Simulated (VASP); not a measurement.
# Nb3Sn in VASP: notebook

Nb3Sn is run at these levels: PBEsol, r2SCAN; tasks: single point.

All numbers are computed with VASP 6.6.1; they aren't measurements. Logs are shortened: lines on timing, memory, paths and dates and some standing lists are left out, and cuts for length are marked.

### 1 The cell of the first run

The structure is tetragonal, space group P4_2/mmc (No. 131). The conventional cell has a = 5.282 Å, b = 5.282 Å, c = 5.493 Å, α = 90.00°, β = 90.00°, γ = 90.00°. Sn (site symmetry mmm) has 12 Nb at 2.98 to 3.03 Å within 3.9 Å. Nb (site symmetry -4m2) has 10 Nb at 2.75 to 3.24 Å and 4 Sn at 2.98 Å within 3.6 Å. Within 3.4 Å of Nb (site symmetry m2m) lie 10 Nb at 2.54 to 3.36 Å and 4 Sn at 2.98 to 3.03 Å.

### 2 Single point, PBEsol

INCAR reads:

```
PREC = Accurate ; ENCUT = 590
EDIFF = 1E-6 ; ISMEAR = -1
SIGMA = 0.05 ; LREAL = False
LASPH = True ; NELM = 300
ALGO = All ; ISIF = 2
LWAVE = False ; LCHARG = False
GGA = PS ; NBANDS = 63
GGA_COMPAT = False ; ISEARCH = 1
KPAR = 4
```

KPOINTS reads:

```
regular mesh
0
Gamma
  4 4 4
```

POSCAR reads:

```
Nb3Sn
1.0
    5.2821000000      0.0000000000      0.0000000000
    0.0000000000      5.2821000000      0.0000000000
    0.0000000000      0.0000000000      5.4933840000
Sn Nb
2 6
Direct
    0.5000000000      0.5000000000      0.5000000000
    0.0000000000      0.0000000000      0.0000000000
    0.0000000000      0.5000000000      0.2500000000
    0.0000000000      0.5000000000      0.7500000000
    0.5000000000      0.2594550430      0.0000000000
    0.7594550430      0.0000000000      0.5000000000
    0.5000000000      0.7405449570      0.0000000000
    0.2405449570      0.0000000000      0.5000000000
```

Potentials or basis: VASP PAW PBE potentials, release 64 (Sn_d, Nb_sv).

On the command line:

```
cat potpaw_PBE.64/Sn_d/POTCAR potpaw_PBE.64/Nb_sv/POTCAR > POTCAR
mpirun -np 4 vasp_std > vasp.out
```

OUTCAR:

```text
PREC = Accurate
   ENCUT = 590
   EDIFF = 1E-6
   ISMEAR = -1
   LREAL = False
   LASPH = True
   NELM = 300
   ISIF = 2
   GGA = PS

 ion  position               nearest neighbor table
   1  0.500  0.500  0.500-   6 2.98   8 2.98   6 2.98   8 2.98   3 2.98   4 2.98   3 2.98   4 2.98
                             7 3.03   5 3.03   5 3.03   7 3.03
   2  0.000  0.000  0.000-   5 2.98   7 2.98   5 2.98   7 2.98   3 2.98   4 2.98   3 2.98   4 2.98
                             6 3.03   8 3.03   6 3.03   8 3.03
   3  0.000  0.500  0.250-   4 2.75   4 2.75   1 2.98   2 2.98   2 2.98   1 2.98
   4  0.000  0.500  0.750-   3 2.75   3 2.75   1 2.98   2 2.98   2 2.98   1 2.98
   5  0.500  0.259  0.000-   7 2.54   7 2.74   2 2.98   2 2.98   1 3.03   1 3.03
   6  0.759  0.000  0.500-   8 2.54   8 2.74   1 2.98   1 2.98   2 3.03   2 3.03
   7  0.500  0.741  0.000-   5 2.54   5 2.74   2 2.98   2 2.98   1 3.03   1 3.03
   8  0.241  0.000  0.500-   6 2.54   6 2.74   1 2.98   1 2.98   2 3.03   2 3.03

  LATTYP: Found a simple tetragonal cell.
 ALAT       =     5.2821000000
 C/A-ratio  =     1.0400000000

  Lattice vectors:

 A1 = (   5.2821000000,   0.0000000000,   0.0000000000)
 A2 = (   0.0000000000,   5.2821000000,   0.0000000000)
 A3 = (   0.0000000000,   0.0000000000,   5.4933840000)

Analysis of symmetry for initial positions (statically):
=====================================================================
 Subroutine PRICEL returns:
 Original cell was already a primitive cell.

 Routine SETGRP: Setting up the symmetry group for a
 simple tetragonal supercell.

 Subroutine GETGRP returns: Found 16 space group operations
 (whereof  8 operations were pure point group operations)
 out of a pool of 16 trial point group operations.

The static configuration has the point symmetry D_2h.
 The point group associated with its full space group is D_4h.

Analysis of symmetry for dynamics (positions and initial velocities):
=====================================================================
 Subroutine PRICEL returns:
 Original cell was already a primitive cell.

 Routine SETGRP: Setting up the symmetry group for a
 simple tetragonal supercell.

 Subroutine GETGRP returns: Found 16 space group operations
 (whereof  8 operations were pure point group operations)
 out of a pool of 16 trial point group operations.

The dynamic configuration has the point symmetry D_2h.
 The point group associated with its full space group is D_4h.

 Subroutine INISYM returns: Found 16 space group operations
[... 107 lines left out ...]
   NFREE  =      0    steps in history (QN), initial steepest desc. (CG)
   ISIF   =      2    stress and relaxation
   ISYM   =      2    0-nonsym 1-usesym 2-fastsym
   POTIM  = 0.5000    time-step for ionic-motion
   TEBEG  =    0.0;   TEEND  =   0.0 temperature during run
   PSTRESS=    0.0 pullay stress
   NELECT =     106.0000    total number of electrons
   NUPDOWN=      -1.0000    fix difference up-down
   EMIN   =  10.00;   EMAX   =-10.00  energy-range for DOS
   EFERMI =   0.00;   METHOD = LEGACY
   ISMEAR =    -1;   SIGMA  =   0.05  broadening in eV -4-tet -1-fermi 0-gaus
   EFERMI_NEDOS =   21; number of points for ismear=-14 and -15
   IALGO  =     58    algorithm
   IMIX   =      4    mixing-type and parameters
     AMIX     =   0.40;   BMIX     =  1.00
     AMIX_MAG =   1.60;   BMIX_MAG =  1.00
  volume/ion in A,a.u.               =      19.16       129.29
  Fermi-wavevector in a.u.,A,eV,Ry     =   1.447746  2.735843 28.517384  2.095969
  Thomas-Fermi vector in A             =   2.565666
   LORBIT       =      0    0 simple, 1 ext, 2 COOP (PROOUT), +10 PAW based schemes
   GGA     = PS    functional components
   LHFCALC =     F    Hartree Fock is set to
   AEXX    =    0.0000 exact exchange contribution
   IVDW    =     0    specifies the selected vdW correction
   LEPSILON=     F    determine dielectric tensor
   LRPA    =     F    only Hartree local field effects (RPA)
 non-spin polarized calculation
  energy-cutoff  :      590.00
  volume of cell :      153.27
 maximum number of plane-waves:      5016
 NGX is ok and might be reduce to    42

 number of electron     106.0000012 magnetization

 Free energy of the ion-electron system (eV)
  ---------------------------------------------------
  ext. energy  EPLUGINS =         0.00000000
  ---------------------------------------------------
  free energy    TOTEN  =       -75.76994117 eV

  energy without entropy =      -75.70571829  energy(sigma->0) =      -75.73782973

 E-fermi :  10.7851     XC(G=0): -12.2909

 val. band max:       10.7706600605   @ k =   0.5000   0.0000   0.5000
 cond. band min:      10.7975389597   @ k =   0.5000   0.0000   0.5000
 fundamental gap:      0.0268788992
 Fermi energy:        10.7851177041

 k-point     1 :       0.0000    0.0000    0.0000
  band No.  band energies     occupation
      1     -43.8109      2.00000
      2     -43.7700      2.00000
      3     -43.6988      2.00000
      4     -43.5471      2.00000
      5     -43.5173      2.00000
      6     -43.5173      2.00000
[... 1177 lines left out ...]
     62      13.3831      0.00000
     63      13.6058      0.00000

------------------------ aborting loop because EDIFF is reached ----------------------------------------

  FORCE on cell =-STRESS in cart. coord.  units (eV):
  Direction    XX          YY          ZZ          XY          YZ          ZX
  --------------------------------------------------------------------------------------
  -------------------------------------------------------------------------------------
  Total       -7.0225918     -7.0225918    -10.1924474      0.0000000      0.0000000      0.0000000
  in kB      -73.4099303    -73.4099303   -106.5456848      0.0000000      0.0000000      0.0000000
  external PRESSURE =     -84.4551818 kB  Pullay stress =       0.0000000 kB

 VOLUME and BASIS-vectors are now :
 -----------------------------------------------------------------------------
  energy-cutoff  :      590.00
  volume of cell :      153.27
      direct lattice vectors                 reciprocal lattice vectors
     5.282100000  0.000000000  0.000000000     0.189318642  0.000000000  0.000000000
     0.000000000  5.282100000  0.000000000     0.000000000  0.189318642  0.000000000
     0.000000000  0.000000000  5.493384000     0.000000000  0.000000000  0.182037156

 POSITION                                       TOTAL-FORCE (eV/Angst)
 -----------------------------------------------------------------------------------
      2.64105      2.64105      2.74669        -0.000000      0.000000     -0.000000
      0.00000      0.00000      0.00000        -0.000000      0.000000     -0.000000
      0.00000      2.64105      1.37335        -0.000000      0.000000      0.000000
      0.00000      2.64105      4.12004        -0.000000      0.000000     -0.000000
      2.64105      1.37047      0.00000        -0.000000     -0.001347     -0.000000
      4.01152      0.00000      2.74669        -0.001347      0.000000      0.000000
      2.64105      3.91163      0.00000         0.000000      0.001347      0.000000
      1.27058      0.00000      2.74669         0.001347      0.000000     -0.000000
 -----------------------------------------------------------------------------------
    total drift:                                0.000000     -0.000000     -0.000000

  FREE ENERGIE OF THE ION-ELECTRON SYSTEM (eV)
  ---------------------------------------------------
  free  energy   TOTEN  =       -75.7699411696 eV

  energy  without entropy=      -75.7057155210  energy(sigma->0) =      -75.73782835
```

It took 6.2 min on 4 MPI ranks of AMD EPYC 7R43 (Zen 3), shared host; peak memory 0.51 GiB.

What came out:

```yaml
Free_energy: -75.7699 eV
Pressure: -8.4 GPa
Band_gap_on_the_k_mesh: zero (bands 53 and 54 overlap by 1.00 eV)
```

Caveat: the cell stands under tension; the PAW data sets were made with another functional, which shifts forces and pressure a little; spin-orbit coupling is left out, which moves the levels of the heavy elements.

### 3 Single point, PBEsol

This run uses another cell than the first one, of 18.05 Å³/atom.

INCAR reads:

```
PREC = Accurate
ENCUT = 590
EDIFF = 1E-6
ISMEAR = -1
SIGMA = 0.05
LREAL = F
LASPH = T
NELM = 300
ALGO = All
ISIF = 2
LWAVE = F
LCHARG = T
GGA = PS
LVHAR = T
NBANDS = 63
GGA_COMPAT = F
ISEARCH = 1
KPAR = 4
```

KPOINTS reads:

```
regular mesh
0
Gamma
  4 4 5
```

POSCAR reads:

```
Nb3Sn
1.0
    5.2821000000      0.0000000000      0.0000000000
    0.0000000000      5.2821000000      0.0000000000
    0.0000000000      0.0000000000      5.1764580000
Sn Nb
2 6
Direct
    0.5000000000      0.5000000000      0.5000000000
    0.0000000000      0.0000000000      0.0000000000
    0.0000000000      0.5000000000      0.2500000000
    0.0000000000      0.5000000000      0.7500000000
    0.5000000000      0.2431233913      0.0000000000
    0.7431233913      0.0000000000      0.5000000000
    0.5000000000      0.7568766087      0.0000000000
    0.2568766087      0.0000000000      0.5000000000
```

Potentials or basis: VASP PAW PBE potentials, release 64 (Sn_d, Nb_sv).

On the command line:

```
cat potpaw_PBE.64/Sn_d/POTCAR potpaw_PBE.64/Nb_sv/POTCAR > POTCAR
mpirun -np 4 vasp_std > vasp.out
```

It took 3.6 min on 4 MPI ranks of AMD EPYC 7R13 (Zen 3), shared host; peak memory 0.47 GiB.

Results (log left out):

- Free energy: -75.9731 eV
- Pressure: 1.1 GPa
- Largest force: 0.005 eV/Å
- Band gap on the k mesh: zero (bands 53 and 54 overlap by 0.81 eV)

Forces in eV/Å, atoms in the order of the input:
```
Sn   0.000  0.000  0.000
Sn   0.000  0.000  0.000
Nb   0.000  0.000  0.000
Nb   0.000  0.000  0.000
Nb   0.000  0.005  0.000
Nb   0.005  0.000  0.000
Nb   0.000 -0.005  0.000
Nb  -0.005  0.000  0.000
```

Stress tensor (GPa, compression positive):
```
0.19 0.00 0.00
0.00 0.19 0.00
0.00 0.00 2.86
```

Levels at points of the mesh, in eV from the Fermi level:
```
           k point  band 51  band 52  band 53  band 54  band 55  band 56
(0.00, 0.00, 0.00)    -0.52    -0.52    -0.21     0.07     2.43     2.43
(0.50, 0.00, 0.00)    -0.89    -0.85    -0.44    -0.42     1.47     1.65
(0.50, 0.50, 0.00)     0.20     0.20     0.39     0.69     0.69     0.74
```

Caveat: the PAW data sets were made with another functional, which shifts forces and pressure a little; spin-orbit coupling is left out, which moves the levels of the heavy elements.

(Part 1 of 2 ends here.)

The gap in the log of VASP goes by the Fermi energy; the results here count the filled bands.